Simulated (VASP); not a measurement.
# Al2Pt (Fm-3m) in VASP: further runs, part 2 of 2

VASP 6.6.1. Earlier steps stand in the parts before.

**4. Relaxation of cell and atoms, PBE**

This run uses another cell than the first one, of 17.20 Å³/atom.

INCAR

```
ALGO = Normal
EDIFF = 1E-7
EDIFFG = -0.005
ENCUT = 500
GGA = PE
GGA_COMPAT = F
IBRION = 2
ISIF = 3
ISMEAR = -1
LASPH = T
LCHARG = F
LREAL = F
LWAVE = F
NELM = 120
NELMIN = 4
NSW = 70
PREC = Accurate
SIGMA = 0.05
```

KPOINTS

```
k-points
0
Gamma
  11 11 11
```

POSCAR

```
Al2Pt
1.0
    0.0000000000      2.9550000000      2.9550000000
    2.9550000000      0.0000000000      2.9550000000
    2.9550000000      2.9550000000      0.0000000000
Al Pt
2 1
Direct
    0.2500000000      0.2500000000      0.2500000000
    0.7500000000      0.7500000000      0.7500000000
    0.0000000000      0.0000000000      0.0000000000
```

Potentials or basis: VASP PAW PBE potentials, release 64 (Al, Pt).

Command:

```sh
$ cat potpaw_PBE.64/Al/POTCAR potpaw_PBE.64/Pt/POTCAR > POTCAR
$ mpirun -np 1 vasp_std > vasp.out
```

OUTCAR:

```text
EDIFF = 1E-7
   EDIFFG = -0.005
   ENCUT = 500
   GGA = PE
   IBRION = 2
   ISIF = 3
   ISMEAR = -1
   LASPH = T
   LREAL = F
   NELM = 120
   NELMIN = 4
   NSW = 70
   PREC = Accurate

 ion  position               nearest neighbor table
   1  0.250  0.250  0.250-   3 2.56   3 2.56   3 2.56   3 2.56   2 2.96   2 2.96   2 2.96   2 2.96
                             2 2.96   2 2.96
   2  0.750  0.750  0.750-   3 2.56   3 2.56   3 2.56   3 2.56   1 2.96   1 2.96   1 2.96   1 2.96
                             1 2.96   1 2.96
   3  0.000  0.000  0.000-   2 2.56   2 2.56   2 2.56   1 2.56   2 2.56   1 2.56   1 2.56   1 2.56

  LATTYP: Found a face centered cubic cell.
 ALAT       =     5.9100000000

  Lattice vectors:

 A1 = (   0.0000000000,   2.9550000000,   2.9550000000)
 A2 = (   2.9550000000,   0.0000000000,   2.9550000000)
 A3 = (   2.9550000000,   2.9550000000,   0.0000000000)

Analysis of symmetry for initial positions (statically):
=====================================================================
 Subroutine PRICEL returns:
 Original cell was already a primitive cell.

 Routine SETGRP: Setting up the symmetry group for a
 face centered cubic supercell.

 Subroutine GETGRP returns: Found 48 space group operations
 (whereof 48 operations were pure point group operations)
 out of a pool of 48 trial point group operations.

The static configuration has the point symmetry O_h .

Analysis of symmetry for dynamics (positions and initial velocities):
=====================================================================
 Subroutine PRICEL returns:
 Original cell was already a primitive cell.

 Routine SETGRP: Setting up the symmetry group for a
 face centered cubic supercell.

 Subroutine GETGRP returns: Found 48 space group operations
 (whereof 48 operations were pure point group operations)
 out of a pool of 48 trial point group operations.

The dynamic configuration has the point symmetry O_h .
[... 140 lines left out ...]

 number of electron      16.0000002 magnetization

 Free energy of the ion-electron system (eV)
  ---------------------------------------------------
  ext. energy  EPLUGINS =         0.00000000
  ---------------------------------------------------
  free energy    TOTEN  =       -16.24940922 eV

  energy without entropy =      -16.23868297  energy(sigma->0) =      -16.24404610

------------------------ aborting loop because EDIFF is reached ----------------------------------------

  FORCE on cell =-STRESS in cart. coord.  units (eV):
  Direction    XX          YY          ZZ          XY          YZ          ZX
  --------------------------------------------------------------------------------------
  -------------------------------------------------------------------------------------
  Total        0.7555993      0.7555993      0.7555993     -0.0000000     -0.0000000      0.0000000
  in kB       23.4584706     23.4584706     23.4584706     -0.0000000     -0.0000000      0.0000000
  external PRESSURE =      23.4584706 kB  Pullay stress =       0.0000000 kB
[... 61 lines left out ...]
--------------------------------------- Ionic step        3  -------------------------------------------

 number of electron      16.0000002 magnetization

 Free energy of the ion-electron system (eV)
  ---------------------------------------------------
  ext. energy  EPLUGINS =         0.00000000
  ---------------------------------------------------
  free energy    TOTEN  =       -16.25591169 eV

  energy without entropy =      -16.24514399  energy(sigma->0) =      -16.25052784

 E-fermi :   7.6784     XC(G=0): -10.6251

 val. band max:        7.6747103536   @ k =  -0.1818   0.1818   0.0000
 cond. band min:       7.6837315397   @ k =   0.4545   0.1818   0.0000
 fundamental gap:      0.0090211861
 Fermi energy:         7.6784499318

 k-point     1 :       0.0000    0.0000    0.0000
  band No.  band energies     occupation
      1      -2.4101      2.00000
      2       2.7346      2.00000
      3       2.7346      2.00000
      4       2.7346      2.00000
      5       4.0708      2.00000
      6       4.0708      2.00000
      7      10.5201      0.00000
      8      11.5055      0.00000
      9      11.5055      0.00000
     10      11.5055      0.00000
     11      13.0079      0.00000
     12      13.0079      0.00000
[... 331 lines left out ...]
 k-point    24 :      -0.1818    0.1818    0.0000
  band No.  band energies     occupation
      1      -1.2552      2.00000
      2       2.2015      2.00000
      3       2.9571      2.00000
      4       3.1009      2.00000
      5       3.8477      2.00000
      6       4.2301      2.00000
      7       6.6288      2.00000
      8       7.6747      1.03738
      9      10.1651      0.00000
     10      11.9700      0.00000
     11      12.4322      0.00000
     12      13.1341      0.00000

 [... further k-points ...]

------------------------ aborting loop because EDIFF is reached ----------------------------------------

  FORCE on cell =-STRESS in cart. coord.  units (eV):
  Direction    XX          YY          ZZ          XY          YZ          ZX
  --------------------------------------------------------------------------------------
  -------------------------------------------------------------------------------------
  Total        0.0040170      0.0040170      0.0040170      0.0000000      0.0000000      0.0000000
  in kB        0.1225601      0.1225601      0.1225601      0.0000000      0.0000000      0.0000000
  external PRESSURE =       0.1225601 kB  Pullay stress =       0.0000000 kB
[... 18 lines left out ...]
  FREE ENERGIE OF THE ION-ELECTRON SYSTEM (eV)
  ---------------------------------------------------
  free  energy   TOTEN  =       -16.2559116932 eV

  energy  without entropy=      -16.2451439858  energy(sigma->0) =      -16.25052784

 reached required accuracy - stopping structural energy minimisation
```

Wall time 57 s (1 thread of AMD EPYC 7R13 (Zen 3), shared host); peak memory 0.17 GiB.

What came out:

```
Free energy                           : -16.2559 eV
Relaxed volume                        : 17.50 Å³/atom
Relaxed cell                          : a = 4.203 Å, b = 4.203 Å, c = 4.203 Å, α = 60.00°, β = 60.00°, γ = 60.00°
Space group after relaxing (to 0.1 Å) : Fm-3m (No. 225)
Energy gained by relaxing             : 2.2 meV/atom
Ionic steps                           : 3
Pressure after relaxing               : 0.0 GPa
Band gap on the k mesh                : zero (bands 8 and 9 overlap by 5.28 eV)
```

Step by step:
```
step  energy change (eV)  largest force (eV/Å)  pressure (GPa)  volume (Å³)
   1              0.0000                0.0000            2.35        51.61
   2              0.0009                0.0000           -2.33        53.51
   3             -0.0065                0.0000            0.01        52.51
```

Final structure:
```
Al Pt
1.0
     0.00000    2.97220    2.97220
     2.97220    0.00000    2.97220
     2.97220    2.97220    0.00000
Al Pt
2 1
Cartesian
  1.4861 1.4861 1.4861
  4.4583 4.4583 4.4583
  0.0000 0.0000 0.0000
```

Caveat: spin-orbit coupling is left out, which moves the levels of the heavy elements. PBE usually gives volumes a little too large and moduli too small.
